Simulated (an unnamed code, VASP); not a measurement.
## One calculation of Ba3SbS2, two programs

```
Ba Sb S
1.0
     6.46428    0.00000    0.00000
    -3.23214    5.59823    0.00000
     0.00000    0.00000    5.34102
Ba Sb S
3 1 2
Direct
  0.50000 0.50000 0.50000
  0.50000 0.00000 0.50000
  0.00000 0.50000 0.50000
  0.00000 0.00000 0.00000
  0.66667 0.33333 0.00000
  0.33333 0.66667 0.00000
```

Change from the starting cell: species swapped into the EuCu3Pd2 type (P6/mmm, No. 191).

Alike in both runs: task relaxation of cell and atoms; functional PBE; k mesh 6 × 6 × 8; occupations gaussian, width 0.1 eV; no spin polarisation.

```csv
,VASP,unnamed code
version,VASP 6.6.1,unnamed code
potentials or method,"VASP PAW PBE potentials, release 64 (Ba_sv, Sb, S), cutoff 600 eV","scalar-relativistic, plane waves, PAW"
valence electrons in the cell,47,57
```

VASP gave:

- gap on the k mesh at the Fermi level, each at its own relaxed structure (eV): none
- relaxed volume (Å³/atom): 39.43
- relaxed length of the cell vector where the two differ most in proportion (Å): 4.067

Q: Which values does the unnamed code return?

A: gap on the k mesh at the Fermi level, each at its own relaxed structure (eV): none; relaxed volume (Å³/atom): 38.80; relaxed length of the cell vector where the two differ most in proportion (Å): 4.040.

A gap of «none» marks a metal or a gap that the smearing closes. VASP's potentials hold 47 valence electrons a cell and the unnamed code's 57, so a difference there can come from the potentials and not from the codes.

Neither program's run includes spin-orbit coupling. Noted on VASP's run: the volume moved by over 15 %.

Time and hardware:

|  | VASP | unnamed code |
| --- | --- | --- |
| wall time | not given | 218 s |
| run on | 1 core | 1 thread |
| processor | Intel Xeon 6975P-C (Granite Rapids) | Arm Neoverse V2 |
| launch command | `mpirun -np 1 vasp_std > vasp.out` | `dft run input.yaml --threads 1 --pin off --max-ram 2560MiB --backend cpu --events-out ev --progress --plain --runs-dir out` |

Each run was timed once on a host shared with other jobs, which can slow it. The unnamed code's time covers its whole relaxation, of 13 steps. The unnamed code was a development build. These times show the scale of the cost.
